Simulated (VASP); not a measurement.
# Ta2N (P-3m1) in VASP: a series of runs

The runs below take Ta2N through single point, with PBEsol.

Everything below comes from runs of VASP 6.6.1. Logs are shortened: lines on timing, memory, paths and dates and some standing lists are left out, and cuts for length are marked.

### 1 The cell of the first run

The structure is trigonal, space group P-3m1 (No. 164). Conventional cell: a = 3.141 Å, b = 3.141 Å, c = 4.634 Å, α = 90.00°, β = 90.00°, γ = 120.00°. Ta (site symmetry 3m) has 3 N at 2.16 Å and 6 Ta at 2.92 to 2.97 Å within 3.0 Å. Within 2.9 Å of N (site symmetry -3m) lie 6 Ta at 2.16 Å.

### 2 Single point, PBEsol (13.20 Å³/atom)

File INCAR:

```
PREC = Accurate
ENCUT = 520
EDIFF = 1E-6
ISMEAR = 0
SIGMA = 0.15
LREAL = False
LASPH = True
NELM = 80
ALGO = Normal
ISIF = 2
LWAVE = False
LCHARG = False
GGA = PS
NBANDS = 20
```

File KPOINTS:

```
regular mesh
0
Gamma
  18 18 10
```

File POSCAR:

```
Ta2N
1.0
    3.1407544543      0.0000000000      0.0000000000
   -1.5703772272      2.7199731445      0.0000000000
    0.0000000000      0.0000000000      4.6338691219
Ta N
2 1
Direct
    0.6666666667      0.3333333333      0.7463700642
    0.3333333333      0.6666666667      0.2536299358
    0.0000000000      0.0000000000      0.0000000000
```

Potentials or basis: VASP PAW PBE potentials, release 64 (Ta_pv, N).

Started as:

```console
cat potpaw_PBE.64/Ta_pv/POTCAR potpaw_PBE.64/N/POTCAR > POTCAR
mpirun -np 1 vasp_std > vasp.out
```

OUTCAR:

```text
PREC = Accurate
   ENCUT = 520
   EDIFF = 1E-6
   ISMEAR = 0
   LREAL = False
   LASPH = True
   NELM = 80
   ISIF = 2
   GGA = PS

 ion  position               nearest neighbor table
   1  0.667  0.333  0.746-   3 2.16   3 2.16   3 2.16   2 2.92   2 2.92   2 2.92   2 2.97   2 2.97
                             2 2.97
   2  0.333  0.667  0.254-   3 2.16   3 2.16   3 2.16   1 2.92   1 2.92   1 2.92   1 2.97   1 2.97
                             1 2.97
   3  0.000  0.000  0.000-   1 2.16   2 2.16   1 2.16   2 2.16   1 2.16   2 2.16

  LATTYP: Found a hexagonal cell.
 ALAT       =     3.1407544543
 C/A-ratio  =     1.4754000000

  Lattice vectors:

 A1 = (   3.1407544543,   0.0000000000,   0.0000000000)
 A2 = (  -1.5703772272,   2.7199731445,   0.0000000000)
 A3 = (   0.0000000000,   0.0000000000,   4.6338691219)

Analysis of symmetry for initial positions (statically):
=====================================================================
 Subroutine PRICEL returns:
 Original cell was already a primitive cell.

 Routine SETGRP: Setting up the symmetry group for a
 hexagonal supercell.

 Subroutine GETGRP returns: Found 12 space group operations
 (whereof 12 operations were pure point group operations)
 out of a pool of 24 trial point group operations.

The static configuration has the point symmetry D_3d.

Analysis of symmetry for dynamics (positions and initial velocities):
=====================================================================
 Subroutine PRICEL returns:
 Original cell was already a primitive cell.

 Routine SETGRP: Setting up the symmetry group for a
 hexagonal supercell.

 Subroutine GETGRP returns: Found 12 space group operations
 (whereof 12 operations were pure point group operations)
 out of a pool of 24 trial point group operations.

The dynamic configuration has the point symmetry D_3d.

 Subroutine INISYM returns: Found 12 space group operations
 (whereof 12 operations are pure point group operations),
 and found     1 'primitive' translations

----------------------------------------------------------------------------------------

                                     Primitive cell

  volume of cell :      39.5861

  direct lattice vectors                    reciprocal lattice vectors
     3.140754454  0.000000000  0.000000000     0.318394836  0.183825344  0.000000000
    -1.570377227  2.719973144  0.000000000     0.000000000  0.367650689  0.000000000
     0.000000000  0.000000000  4.633869122     0.000000000  0.000000000  0.215802383

  length of vectors
     3.140754454  3.140754454  4.633869122     0.367650689  0.367650689  0.215802383

  position of ions in fractional coordinates (direct lattice)
     0.666666667  0.333333333  0.746370064
     0.333333333  0.666666667  0.253629936
     0.000000000  0.000000000  0.000000000

  ion indices of the primitive-cell ions
   primitive index   ion index
                 1           1
                 2           2
                 3           3

----------------------------------------------------------------------------------------

 KPOINTS: regular mesh

Automatic generation of k-mesh.
 Grid dimensions read from file:
 generate k-points for:   18   18   10

 Generating k-lattice:

  Cartesian coordinates                     Fractional coordinates (reciprocal lattice)
     0.017688602  0.010212519  0.000000000     0.055555556  0.000000000  0.000000000
     0.000000000  0.020425038  0.000000000     0.000000000  0.055555556  0.000000000
     0.000000000  0.000000000  0.021580238     0.000000000  0.000000000  0.100000000

  Length of vectors
     0.020425038  0.020425038  0.021580238

  Shift w.r.t. Gamma in fractional coordinates (k-lattice)
     0.000000000  0.000000000  0.000000000

 Subroutine IBZKPT returns following result:
 ===========================================

 Found    330 irreducible k-points:

 Following reciprocal coordinates:
            Coordinates               Weight
  0.000000  0.000000  0.000000      1.000000
  0.055556  0.000000  0.000000      6.000000
  0.111111  0.000000  0.000000      6.000000
  0.166667  0.000000  0.000000      6.000000
  0.222222  0.000000  0.000000      6.000000
  0.277778  0.000000  0.000000      6.000000
[... 16 lines left out ...]
  0.333333  0.111111  0.000000     12.000000
  0.388889  0.111111  0.000000     12.000000
 [... further k-points ...]
   k-points           NKPTS =    330   k-points in BZ     NKDIM =    330   number of bands    NBANDS=     20
   number of dos      NEDOS =    301   number of ions     NIONS =      3
   total plane-waves  NPLWV =  20736
   dimension x,y,z NGX =    24 NGY =   24 NGZ =   36
   dimension x,y,z NGXF=    48 NGYF=   48 NGZF=   72
   ions per type =               2   1
   NGX,Y,Z   is equivalent  to a cutoff of  12.70, 12.70, 12.92 a.u.
   NGXF,Y,Z  is equivalent  to a cutoff of  25.41, 25.41, 25.83 a.u.
 SYSTEM =  unknown system
   PREC   = accura    normal or accurate (medium, high low for compatibility)
   ISTART =      0    job   : 0-new  1-cont  2-samecut
   ICHARG =      2    charge: 1-file 2-atom 10-const
   ISPIN  =      1    spin polarized calculation?
   LNONCOLLINEAR =      F non collinear calculations
   LSORBIT =      F    spin-orbit coupling
   LASPH  =      T    aspherical Exc in radial PAW
   ENCUT  =  520.0 eV  38.22 Ry    6.18 a.u.   5.84  5.84  8.62*2*pi/ulx,y,z
   NELM   =     80;   NELMIN=  2; NELMDL= -5     # of ELM steps
   EDIFF  = 0.1E-05   stopping-criterion for ELM
   LREAL  =      F    real-space projection
   EDIFFG = 0.1E-04   stopping-criterion for IOM
   NSW    =      0    number of steps for IOM
   IBRION =     -1    ionic relax: 0-MD 1-quasi-New 2-CG
   NFREE  =      0    steps in history (QN), initial steepest desc. (CG)
   ISIF   =      2    stress and relaxation
   ISYM   =      2    0-nonsym 1-usesym 2-fastsym
   POTIM  = 0.5000    time-step for ionic-motion
   TEBEG  =    0.0;   TEEND  =   0.0 temperature during run
   PSTRESS=    0.0 pullay stress
   NELECT =      27.0000    total number of electrons
   NUPDOWN=      -1.0000    fix difference up-down
   EMIN   =  10.00;   EMAX   =-10.00  energy-range for DOS
   EFERMI =   0.00;   METHOD = LEGACY
   ISMEAR =     0;   SIGMA  =   0.15  broadening in eV -4-tet -1-fermi 0-gaus
   EFERMI_NEDOS =   21; number of points for ismear=-14 and -15
   IALGO  =     38    algorithm
   IMIX   =      4    mixing-type and parameters
     AMIX     =   0.40;   BMIX     =  1.00
     AMIX_MAG =   1.60;   BMIX_MAG =  1.00
  volume/ion in A,a.u.               =      13.20        89.05
  Fermi-wavevector in a.u.,A,eV,Ry     =   1.441060  2.723208 28.254579  2.076653
  Thomas-Fermi vector in A             =   2.559734
   LORBIT       =      0    0 simple, 1 ext, 2 COOP (PROOUT), +10 PAW based schemes
   GGA     = PS    functional components
   LHFCALC =     F    Hartree Fock is set to
   AEXX    =    0.0000 exact exchange contribution
   IVDW    =     0    specifies the selected vdW correction
   LEPSILON=     F    determine dielectric tensor
   LRPA    =     F    only Hartree local field effects (RPA)
 non-spin polarized calculation
 Gauss-broadening in eV      SIGMA  =   0.15
  energy-cutoff  :      520.00
  volume of cell :       39.59
 maximum number of plane-waves:      1080
   NGX = 11   NGY = 11   NGZ = 17

 number of electron      26.9999995 magnetization

 Free energy of the ion-electron system (eV)
  ---------------------------------------------------
  ext. energy  EPLUGINS =         0.00000000
  ---------------------------------------------------
  free energy    TOTEN  =       -36.43028609 eV

  energy without entropy =      -36.41845569  energy(sigma->0) =      -36.42437089

 E-fermi :   7.5432     XC(G=0): -13.1384

 val. band max:        7.5400533273   @ k =  -0.1667   0.4444   0.2000
 cond. band min:       7.5557367936   @ k =   0.3333   0.1667   0.4000
 fundamental gap:      0.0156834663
 Fermi energy:         7.5431806137

 k-point     1 :       0.0000    0.0000    0.0000
  band No.  band energies     occupation
      1     -28.0493      2.00000
      2     -27.2959      2.00000
      3     -27.2959      2.00000
      4     -27.1089      2.00000
      5     -27.1089      2.00000
      6     -26.8636      2.00000
[... 12 lines left out ...]
     19       8.8335      0.00000
     20      12.9998      0.00000

 k-point     2 :       0.0556    0.0000    0.0000
  band No.  band energies     occupation
      1     -28.0390      2.00000
      2     -27.3133      2.00000
      3     -27.3033      2.00000
      4     -27.1270      2.00000
      5     -27.1092      2.00000
      6     -26.8691      2.00000
[... 12 lines left out ...]
     19       9.0478      0.00000
     20      13.0264      0.00000

 k-point     3 :       0.1111    0.0000    0.0000
  band No.  band energies     occupation
      1     -28.0086      2.00000
      2     -27.3637      2.00000
      3     -27.3241      2.00000
      4     -27.1779      2.00000
      5     -27.1106      2.00000
      6     -26.8855      2.00000
[... 12 lines left out ...]
     19       9.7267      0.00000
     20      12.9851      0.00000

 k-point     4 :       0.1667    0.0000    0.0000
  band No.  band energies     occupation
      1     -27.9600      2.00000
      2     -27.4419      2.00000
      3     -27.3543      2.00000
      4     -27.2529      2.00000
      5     -27.1144      2.00000
      6     -26.9129      2.00000
[... 12 lines left out ...]
     19      10.7008      0.00000
     20      12.7733      0.00000

 k-point     5 :       0.2222    0.0000    0.0000
  band No.  band energies     occupation
      1     -27.8965      2.00000
      2     -27.5385      2.00000
      3     -27.3893      2.00000
      4     -27.3405      2.00000
      5     -27.1209      2.00000
      6     -26.9510      2.00000
[... 12 lines left out ...]
     19      11.6292      0.00000
     20      12.5295      0.00000
[... 353 lines left out ...]
      6     -27.0149      2.00000
[... 12 lines left out ...]
     19      12.2799      0.00000
     20      12.7886      0.00000

 k-point    22 :       0.2778    0.1111    0.0000
  band No.  band energies     occupation
      1     -27.7640      2.00000
      2     -27.6873      2.00000
      3     -27.5706      2.00000
      4     -27.4214      2.00000
      5     -27.1793      2.00000
      6     -27.0702      2.00000
[... 12 lines left out ...]
     19      12.4021      0.00000
     20      12.8919      0.00000

 k-point    23 :       0.3333    0.1111    0.0000
  band No.  band energies     occupation
      1     -27.8235      2.00000
      2     -27.6292      2.00000
      3     -27.5921      2.00000
      4     -27.4755      2.00000
      5     -27.1901      2.00000
      6     -27.1287      2.00000
[... 12 lines left out ...]
     19      12.4484      0.00000
     20      12.6397      0.00000

 k-point    24 :       0.3889    0.1111    0.0000
  band No.  band energies     occupation
      1     -27.8710      2.00000
      2     -27.6104      2.00000
      3     -27.5606      2.00000
      4     -27.5146      2.00000
      5     -27.1972      2.00000
      6     -27.1797      2.00000
[... 12 lines left out ...]
     19      12.2345      0.00000
     20      12.7148      0.00000

 [... further k-points ...]
[... 5 lines left out ...]
  --------------------------------------------------------------------------------------
  -------------------------------------------------------------------------------------
  Total       -0.9124231     -0.9124231      2.6669646      0.0000000      0.0000000     -0.0000000
  in kB      -36.9287390    -36.9287390    107.9407613      0.0000000      0.0000000     -0.0000000
  external PRESSURE =      11.3610944 kB  Pullay stress =       0.0000000 kB

 VOLUME and BASIS-vectors are now :
 -----------------------------------------------------------------------------
  energy-cutoff  :      520.00
  volume of cell :       39.59
      direct lattice vectors                 reciprocal lattice vectors
     3.140754454  0.000000000  0.000000000     0.318394836  0.183825344  0.000000000
    -1.570377227  2.719973144  0.000000000     0.000000000  0.367650689  0.000000000
     0.000000000  0.000000000  4.633869122     0.000000000  0.000000000  0.215802383

 POSITION                                       TOTAL-FORCE (eV/Angst)
 -----------------------------------------------------------------------------------
      1.57038      0.90666      3.45858         0.000000     -0.000000      0.380540
     -0.00000      1.81332      1.17529         0.000000      0.000000     -0.380540
      0.00000      0.00000      0.00000        -0.000000      0.000000      0.000000
 -----------------------------------------------------------------------------------
    total drift:                                0.000000     -0.000000      0.000000

  FREE ENERGIE OF THE ION-ELECTRON SYSTEM (eV)
  ---------------------------------------------------
  free  energy   TOTEN  =       -36.4302860915 eV

  energy  without entropy=      -36.4184556892  energy(sigma->0) =      -36.42437089
```

It took 74 s on 1 thread of Intel Xeon 6975P-C (Granite Rapids), shared host; peak memory 0.34 GiB.

What came out:

- Free energy: -36.4303 eV
- Pressure: 1.1 GPa
- Largest force: 0.381 eV/Å
- Band gap on the k mesh: zero (an odd number of electrons rules out a gap without spin polarisation)

Forces on the atoms (eV/Å):
```
Ta   0.000  0.000  0.381
Ta   0.000  0.000 -0.381
N    0.000  0.000  0.000
```

Caveat: the stress differs along the axes, from -4 to 11 GPa; the PAW data sets were made with another functional, which shifts forces and pressure a little; spin-orbit coupling is left out, which moves the levels of the heavy elements.

(Part 1 of 2 ends here.)
